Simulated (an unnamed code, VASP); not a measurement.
## SnO2: VASP beside the unnamed code

The input POSCAR:

```
SnO2
1.0
    4.7880040000      0.0000000000      0.0000000000
    0.0000000000      4.8665820000      0.0000000000
    0.0000000000      0.0000000000      3.2408980000
Sn O
2 4
Direct
    0.5109751007      0.5059255306      0.4979831440
    0.0325513817     -0.0022668930      0.1125546030
    0.2973592237      0.3641201638      0.1669969262
    0.8062782608      0.1858108074      0.3578806062
    0.2498546251      0.8076088276      0.5162771402
    0.6029814080      0.6388015637     -0.1516924197
```

INCAR.step1

```
SYSTEM = SnO2
  ALGO = Normal
  EDIFF = 1E-4
  ENCUT = 520
  GGA = PE
  ISMEAR = 0
  LASPH = .True.
  LCHARG = .False.
  LREAL = .False.
  LWAVE = .True.
  NBANDS = 35
  NELM = 80
  PREC = Accurate
  SIGMA = 0.05
```

File INCAR.step2:

```
SYSTEM = SnO2
  ALGO = Normal
  EDIFF = 1E-6
  ENCUT = 520
  ISIF = 2
  ISMEAR = 0
  ISTART = 1
  LASPH = .True.
  LCHARG = .True.
  LELF = .True.
  LMIXTAU = .True.
  LREAL = .False.
  LVHAR = .True.
  LWAVE = .False.
  METAGGA = R2SCAN
  NBANDS = 35
  NELM = 80
  PREC = Accurate
  SIGMA = 0.05
```

KPOINTS

```
k-points
0
Gamma
  6 6 8
  0 0 0
```

Input for the unnamed code:

```yaml
crystal:
  lattice:
    - [4.788004, 0.0, 0.0]
    - [0.0, 4.866582, 0.0]
    - [0.0, 0.0, 3.240898]
  atoms:
    - { symbol: Sn, position: [0.5109751007, 0.5059255306, 0.497983144] }
    - { symbol: Sn, position: [0.0325513817, -0.002266893, 0.112554603] }
    - { symbol: O, position: [0.2973592237, 0.3641201638, 0.1669969262] }
    - { symbol: O, position: [0.8062782608, 0.1858108074, 0.3578806062] }
    - { symbol: O, position: [0.2498546251, 0.8076088276, 0.5162771402] }
    - { symbol: O, position: [0.602981408, 0.6388015637, -0.1516924197] }
basis:
  ecutwfc: 500
kpoints:
  mp_grid: { grid: [6, 6, 8] }
hamiltonian:
  xc: r2scan
scf:
  occupations: { method: gaussian, width: 0.05 }
output:
  forces: true
  stress: true
  eigenvalues: true
```

Change from the starting cell: all atoms moved at random (sigma 0.3 Å a component).

Alike in both runs: task single point; functional r2SCAN; k mesh 6 × 6 × 8; occupations gaussian, width 0.05 eV; no spin polarisation.

|  | VASP | unnamed code |
| --- | --- | --- |
| version | VASP 6.6.1 | unnamed code |
| potentials or method | VASP PAW PBE potentials, release 64 (Sn_d, O) | scalar-relativistic, plane waves, PAW |
| plane-wave cutoff (eV) | 520 | 500 |
| valence electrons in the cell | 52 | 52 |

```csv
,VASP,unnamed code,unnamed code less VASP
gap on the k mesh at the Fermi level (eV),0.84,0.90,+0.059
least direct gap on the mesh (eV),1.02,1.10,+0.086
rms of the force components (eV/Å),15.961,19.248,+3.2866
```

VASP's potentials were made for PBE, not for r2SCAN. Atom by atom the forces differ by 3.474 eV/Å (rms over components).

Run times:

- unnamed code: 36 s of wall time on 2 threads of an Arm Neoverse V2, started by `dft run input.yaml --threads 2 --pin off --max-ram 5120MiB --backend cpu --events-out ev --progress --plain --runs-dir out`.

Each time is that of a single run on a shared host, so it is rough. A time includes anything else that the run computed. The unnamed code was a development build. These times show the scale of the cost.
